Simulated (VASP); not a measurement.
# HfO2 (R3m) in VASP: single point with PBEsol

Aim: the single point of HfO2 with PBEsol.

All numbers are computed with VASP 6.6.1; they aren't measurements. Logs are shortened: lines on timing, memory, paths and dates and some standing lists are left out, and cuts for length are marked.

## (1) The cell of the first run

Symmetry: R3m, No. 160, trigonal system. The conventional cell has a = 7.200 Å, b = 7.200 Å, c = 8.880 Å, α = 90.00°, β = 90.00°, γ = 120.00°. Within 2.7 Å of Hf (site symmetry 3m) lie 8 O at 2.02 to 2.50 Å. Hf (site symmetry m) has 8 O at 2.13 to 2.29 Å within 2.8 Å. O (site symmetry 3m) has 4 Hf at 2.13 to 2.50 Å and 6 O at 2.54 to 2.62 Å within 2.8 Å. Within 2.7 Å of O (site symmetry m) lie 4 Hf at 2.02 to 2.29 Å and 6 O at 2.54 to 2.62 Å. O (site symmetry m) has 4 Hf at 2.14 to 2.46 Å and 6 O at 2.54 to 2.62 Å within 2.8 Å. Within 2.7 Å of O (site symmetry 3m) lie 4 Hf at 2.02 to 2.28 Å and 6 O at 2.54 to 2.61 Å.

## (2) Single point, PBEsol

Contents of INCAR:

```
ALGO = Normal
EDIFF = 1E-6
ENCUT = 520
GGA = PS
ISIF = 2
ISMEAR = 0
LASPH = True
LCHARG = True
LELF = True
LREAL = False
LVHAR = True
LWAVE = False
NBANDS = 56
NELM = 60
PREC = Accurate
SIGMA = 0.01
```

Contents of KPOINTS:

```
k-points
0
Gamma
  4 4 4
```

Contents of POSCAR:

```
HfO2
1.0
    5.1030693465      0.0119005220      0.0119005220
    0.0119005220      5.1030693465      0.0119005220
    0.0119005220      0.0119005220      5.1030693465
Hf O
4 8
Direct
   -0.0421086372     -0.0421086372     -0.0421086372
    0.9599854466      0.4594630371      0.4594630371
    0.4594630371      0.9599854466      0.4594630371
    0.4594630371      0.4594630371      0.9599854466
    0.2392660730      0.2392660730      0.2392660730
    0.1878098626      0.1878098626      0.7319820953
    0.1878098626      0.7319820953      0.1878098626
    0.2377677541      0.6801440228      0.6801440228
    0.7319820953      0.1878098626      0.1878098626
    0.6801440228      0.2377677541      0.6801440228
    0.6801440228      0.6801440228      0.2377677541
    0.7306169315      0.7306169315      0.7306169315
```

Potentials or basis: VASP PAW PBE potentials, release 64 (Hf_pv, O).

Run with:

```bash
$ cat potpaw_PBE.64/Hf_pv/POTCAR potpaw_PBE.64/O/POTCAR > POTCAR
$ mpirun -np 1 vasp_std > vasp.out
```

OUTCAR:

```text
EDIFF = 1E-6
   ENCUT = 520
   GGA = PS
   ISIF = 2
   ISMEAR = 0
   LASPH = True
   LREAL = False
   NELM = 60
   PREC = Accurate

 ion  position               nearest neighbor table
   1  0.958  0.958  0.958-   6 2.02   7 2.02   9 2.02  12 2.02  10 2.46  11 2.46   8 2.46   5 2.50
                             2 3.60   4 3.60   2 3.60   3 3.60   3 3.60   4 3.60   4 3.61   2 3.61
   2  0.960  0.459  0.459-   5 2.13  10 2.14  11 2.14   8 2.14  12 2.28   6 2.28   7 2.28   9 2.29
                             3 3.60   4 3.60   1 3.60   1 3.60   3 3.60   4 3.60   1 3.61   4 3.62
   3  0.459  0.960  0.459-   5 2.13   8 2.14  11 2.14  10 2.14  12 2.28   9 2.28   6 2.28   7 2.29
                             2 3.60   4 3.60   1 3.60   1 3.60   4 3.60   2 3.60   1 3.61   2 3.62
   4  0.459  0.459  0.960-   5 2.13   8 2.14  10 2.14  11 2.14  12 2.28   9 2.28   7 2.28   6 2.29
                             2 3.60   3 3.60   1 3.60   1 3.60   2 3.60   3 3.60   1 3.61   2 3.62
   5  0.239  0.239  0.239-   4 2.13   3 2.13   2 2.13   1 2.50
   6  0.188  0.188  0.732-   1 2.02   2 2.28   3 2.28   4 2.29
   7  0.188  0.732  0.188-   1 2.02   2 2.28   4 2.28   3 2.29
   8  0.238  0.680  0.680-   3 2.14   4 2.14   2 2.14   1 2.46
   9  0.732  0.188  0.188-   1 2.02   3 2.28   4 2.28   2 2.29
  10  0.680  0.238  0.680-   2 2.14   4 2.14   3 2.14   1 2.46
  11  0.680  0.680  0.238-   2 2.14   3 2.14   4 2.14   1 2.46
  12  0.731  0.731  0.731-   1 2.02   2 2.28   3 2.28   4 2.28

  LATTYP: Found a trigonal (rhomboedric) cell.
 ALAT       =     5.1030970988
 COS(alpha) =     0.0046694520

  Lattice vectors:

 A1 = (   5.1030693465,   0.0119005220,   0.0119005220)
 A2 = (   0.0119005220,   5.1030693465,   0.0119005220)
 A3 = (   0.0119005220,   0.0119005220,   5.1030693465)

Analysis of symmetry for initial positions (statically):
=====================================================================
 Subroutine PRICEL returns:
 Original cell was already a primitive cell.

 Routine SETGRP: Setting up the symmetry group for a
 trigonal (rhombohedral) supercell.

 Subroutine GETGRP returns: Found  6 space group operations
 (whereof  6 operations were pure point group operations)
 out of a pool of 12 trial point group operations.

The static configuration has the point symmetry C_3v.

Analysis of symmetry for dynamics (positions and initial velocities):
=====================================================================
 Subroutine PRICEL returns:
 Original cell was already a primitive cell.

 Routine SETGRP: Setting up the symmetry group for a
 trigonal (rhombohedral) supercell.

 Subroutine GETGRP returns: Found  6 space group operations
 (whereof  6 operations were pure point group operations)
 out of a pool of 12 trial point group operations.

The dynamic configuration has the point symmetry C_3v.

 Subroutine INISYM returns: Found  6 space group operations
 (whereof  6 operations are pure point group operations),
 and found     1 'primitive' translations

----------------------------------------------------------------------------------------

                                     Primitive cell

  volume of cell :     132.8885

  direct lattice vectors                    reciprocal lattice vectors
     5.103069346  0.011900522  0.011900522     0.195962622 -0.000455928 -0.000455928
     0.011900522  5.103069346  0.011900522    -0.000455928  0.195962622 -0.000455928
     0.011900522  0.011900522  5.103069346    -0.000455928 -0.000455928  0.195962622

  length of vectors
     5.103097099  5.103097099  5.103097099     0.195963683  0.195963683  0.195963683

  position of ions in fractional coordinates (direct lattice)
     0.957891363  0.957891363  0.957891363
     0.959985447  0.459463037  0.459463037
     0.459463037  0.959985447  0.459463037
     0.459463037  0.459463037  0.959985447
     0.239266073  0.239266073  0.239266073
     0.187809863  0.187809863  0.731982095
     0.187809863  0.731982095  0.187809863
     0.237767754  0.680144023  0.680144023
     0.731982095  0.187809863  0.187809863
     0.680144023  0.237767754  0.680144023
     0.680144023  0.680144023  0.237767754
     0.730616932  0.730616932  0.730616932

  ion indices of the primitive-cell ions
   primitive index   ion index
                 1           1
                 2           2
                 3           3
                 4           4
                 5           5
                 6           6
                 7           7
                 8           8
                 9           9
                10          10
                11          11
                12          12

----------------------------------------------------------------------------------------

 KPOINTS: k-points

Automatic generation of k-mesh.
 Grid dimensions read from file:
 generate k-points for:    4    4    4

 Generating k-lattice:

  Cartesian coordinates                     Fractional coordinates (reciprocal lattice)
     0.048990656 -0.000113982 -0.000113982     0.250000000  0.000000000  0.000000000
    -0.000113982  0.048990656 -0.000113982     0.000000000  0.250000000  0.000000000
    -0.000113982 -0.000113982  0.048990656     0.000000000  0.000000000  0.250000000

  Length of vectors
     0.048990921  0.048990921  0.048990921

  Shift w.r.t. Gamma in fractional coordinates (k-lattice)
     0.000000000  0.000000000  0.000000000

 Subroutine IBZKPT returns following result:
 ===========================================

 Found     13 irreducible k-points:

 Following reciprocal coordinates:
            Coordinates               Weight
  0.000000  0.000000  0.000000      1.000000
  0.250000  0.000000  0.000000      6.000000
  0.500000  0.000000  0.000000      3.000000
  0.250000  0.250000  0.000000      6.000000
  0.500000  0.250000  0.000000     12.000000
 -0.250000  0.250000  0.000000      6.000000
  0.500000  0.500000  0.000000      3.000000
  0.250000  0.250000  0.250000      2.000000
  0.500000  0.250000  0.250000      6.000000
 -0.250000  0.250000  0.250000      6.000000
  0.500000  0.500000  0.250000      6.000000
 -0.250000  0.500000  0.250000      6.000000
  0.500000  0.500000  0.500000      1.000000
   k-points           NKPTS =     13   k-points in BZ     NKDIM =     13   number of bands    NBANDS=     56
   number of dos      NEDOS =    301   number of ions     NIONS =     12
   total plane-waves  NPLWV =  64000
   dimension x,y,z NGX =    40 NGY =   40 NGZ =   40
   dimension x,y,z NGXF=    80 NGYF=   80 NGZF=   80
   ions per type =               4   8
   NGX,Y,Z   is equivalent  to a cutoff of  13.03, 13.03, 13.03 a.u.
   NGXF,Y,Z  is equivalent  to a cutoff of  26.06, 26.06, 26.06 a.u.
 SYSTEM =  unknown system
   PREC   = accura    normal or accurate (medium, high low for compatibility)
   ISTART =      0    job   : 0-new  1-cont  2-samecut
   ICHARG =      2    charge: 1-file 2-atom 10-const
   ISPIN  =      1    spin polarized calculation?
   LNONCOLLINEAR =      F non collinear calculations
   LSORBIT =      F    spin-orbit coupling
   LASPH  =      T    aspherical Exc in radial PAW
   ENCUT  =  520.0 eV  38.22 Ry    6.18 a.u.   9.49  9.49  9.49*2*pi/ulx,y,z
   NELM   =     60;   NELMIN=  2; NELMDL= -5     # of ELM steps
   EDIFF  = 0.1E-05   stopping-criterion for ELM
   LREAL  =      F    real-space projection
   EDIFFG = 0.1E-04   stopping-criterion for IOM
   NSW    =      0    number of steps for IOM
   IBRION =     -1    ionic relax: 0-MD 1-quasi-New 2-CG
   NFREE  =      0    steps in history (QN), initial steepest desc. (CG)
   ISIF   =      2    stress and relaxation
   ISYM   =      2    0-nonsym 1-usesym 2-fastsym
   POTIM  = 0.5000    time-step for ionic-motion
   TEBEG  =    0.0;   TEEND  =   0.0 temperature during run
   PSTRESS=    0.0 pullay stress
   NELECT =      88.0000    total number of electrons
   NUPDOWN=      -1.0000    fix difference up-down
   EMIN   =  10.00;   EMAX   =-10.00  energy-range for DOS
   EFERMI =   0.00;   METHOD = LEGACY
   ISMEAR =     0;   SIGMA  =   0.01  broadening in eV -4-tet -1-fermi 0-gaus
   EFERMI_NEDOS =   21; number of points for ismear=-14 and -15
   IALGO  =     38    algorithm
   IMIX   =      4    mixing-type and parameters
     AMIX     =   0.40;   BMIX     =  1.00
     AMIX_MAG =   1.60;   BMIX_MAG =  1.00
  volume/ion in A,a.u.               =      11.07        74.73
  Fermi-wavevector in a.u.,A,eV,Ry     =   1.426943  2.696531 27.703723  2.036166
  Thomas-Fermi vector in A             =   2.547166
   LORBIT       =      0    0 simple, 1 ext, 2 COOP (PROOUT), +10 PAW based schemes
   GGA     = PS    functional components
   LHFCALC =     F    Hartree Fock is set to
   AEXX    =    0.0000 exact exchange contribution
   IVDW    =     0    specifies the selected vdW correction
   LEPSILON=     F    determine dielectric tensor
   LRPA    =     F    only Hartree local field effects (RPA)
 non-spin polarized calculation
 Gauss-broadening in eV      SIGMA  =   0.01
  energy-cutoff  :      520.00
  volume of cell :      132.89
 maximum number of plane-waves:      3623
 NGX is ok and might be reduce to    40
   NGX = 19   NGY = 19   NGZ = 19

 number of electron      88.0000002 magnetization

 Free energy of the ion-electron system (eV)
  ---------------------------------------------------
  ext. energy  EPLUGINS =         0.00000000
  ---------------------------------------------------
  free energy    TOTEN  =      -126.62660707 eV

  energy without entropy =     -126.62660707  energy(sigma->0) =     -126.62660707

 E-fermi :   3.4352     XC(G=0): -11.9938

 val. band max:        3.3170102040   @ k =   0.5000   0.0000   0.0000
 cond. band min:       7.5647983529   @ k =   0.0000   0.0000   0.0000
 fundamental gap:      4.2477881489
 Fermi energy:         3.4352493221

 k-point     1 :       0.0000    0.0000    0.0000
  band No.  band energies     occupation
      1     -26.1523      2.00000
      2     -26.1425      2.00000
      3     -26.1425      2.00000
      4     -25.9019      2.00000
      5     -25.9019      2.00000
      6     -25.8971      2.00000
[... 48 lines left out ...]
     55      10.3954      0.00000
     56      10.4416      0.00000

 k-point     2 :       0.2500    0.0000    0.0000
  band No.  band energies     occupation
      1     -26.1110      2.00000
      2     -26.1030      2.00000
      3     -26.0929      2.00000
      4     -25.9222      2.00000
      5     -25.9193      2.00000
      6     -25.9011      2.00000
[... 48 lines left out ...]
     55      10.5084      0.00000
     56      11.2727      0.00000

 k-point     3 :       0.5000    0.0000    0.0000
  band No.  band energies     occupation
      1     -26.0414      2.00000
      2     -26.0307      2.00000
      3     -26.0057      2.00000
      4     -25.9771      2.00000
      5     -25.9770      2.00000
      6     -25.9022      2.00000
[... 523 lines left out ...]
 k-point    12 :      -0.2500    0.5000    0.2500
  band No.  band energies     occupation
      1     -26.0859      2.00000
      2     -26.0669      2.00000
      3     -26.0575      2.00000
      4     -26.0106      2.00000
      5     -25.9238      2.00000
      6     -25.8864      2.00000
[... 48 lines left out ...]
     55      10.7345      0.00000
     56      11.0773      0.00000

 k-point    13 :       0.5000    0.5000    0.5000
  band No.  band energies     occupation
      1     -26.1395      2.00000
      2     -26.1217      2.00000
      3     -26.1212      2.00000
      4     -26.1212      2.00000
      5     -25.8308      2.00000
      6     -25.8308      2.00000
[... 48 lines left out ...]
     55      10.6629      0.00000
     56      10.7243      0.00000

------------------------ aborting loop because EDIFF is reached ----------------------------------------

  FORCE on cell =-STRESS in cart. coord.  units (eV):
  Direction    XX          YY          ZZ          XY          YZ          ZX
  --------------------------------------------------------------------------------------
  -------------------------------------------------------------------------------------
  Total       -6.5618073     -6.5618073     -6.5618073     -0.1693570     -0.1693570     -0.1693570
  in kB      -79.1127928    -79.1127928    -79.1127928     -2.0418615     -2.0418615     -2.0418615
  external PRESSURE =     -79.1127928 kB  Pullay stress =       0.0000000 kB

 VOLUME and BASIS-vectors are now :
 -----------------------------------------------------------------------------
  energy-cutoff  :      520.00
  volume of cell :      132.89
      direct lattice vectors                 reciprocal lattice vectors
     5.103069346  0.011900522  0.011900522     0.195962622 -0.000455928 -0.000455928
     0.011900522  5.103069346  0.011900522    -0.000455928  0.195962622 -0.000455928
     0.011900522  0.011900522  5.103069346    -0.000455928 -0.000455928  0.195962622

 POSITION                                       TOTAL-FORCE (eV/Angst)
 -----------------------------------------------------------------------------------
      4.91098      4.91098      4.91098         0.000200      0.000200      0.000200
      4.90981      2.36156      2.36156         0.001632      0.000237      0.000237
      2.36156      4.90981      2.36156         0.000237      0.001632      0.000237
      2.36156      2.36156      4.90981         0.000237      0.000237      0.001632
      1.22669      1.22669      1.22669         0.011474      0.011474      0.011474
      0.96935      0.96935      3.73983        -0.010425     -0.010425      0.005264
      0.96935      3.73983      0.96935        -0.010425      0.005264     -0.010425
      1.22953      3.48175      3.48175         0.008413     -0.006731     -0.006731
      3.73983      0.96935      0.96935         0.005264     -0.010425     -0.010425
      3.48175      1.22953      3.48175        -0.006731      0.008413     -0.006731
      3.48175      3.48175      1.22953        -0.006731     -0.006731      0.008413
      3.74578      3.74578      3.74578         0.006854      0.006854      0.006854
 -----------------------------------------------------------------------------------
    total drift:                               -0.000324     -0.000324     -0.000323

  FREE ENERGIE OF THE ION-ELECTRON SYSTEM (eV)
  ---------------------------------------------------
  free  energy   TOTEN  =      -126.6266070712 eV

  energy  without entropy=     -126.6266070712  energy(sigma->0) =     -126.62660707
```

Wall time 3.2 min (1 thread of Intel Xeon 8259CL, shared host); peak memory 0.27 GiB.

Results:

* Free energy: -126.6266 eV
* Pressure: -7.9 GPa
* Largest force: 0.020 eV/Å
* Band gap on the k mesh: 4.25 eV (least direct gap 4.28 eV)

Forces in eV/Å, atoms in the order of the input:
```
Hf   0.000  0.000  0.000
Hf   0.002  0.000  0.000
Hf   0.000  0.002  0.000
Hf   0.000  0.000  0.002
O    0.011  0.011  0.011
O   -0.010 -0.010  0.005
O   -0.010  0.005 -0.010
O    0.008 -0.007 -0.007
O    0.005 -0.010 -0.010
O   -0.007  0.008 -0.007
O   -0.007 -0.007  0.008
O    0.007  0.007  0.007
```

Caveat: the cell stands under tension; the PAW data sets were made with another functional, which shifts forces and pressure a little; spin-orbit coupling is left out, which moves the levels of the heavy elements. A k mesh can miss the band edges.
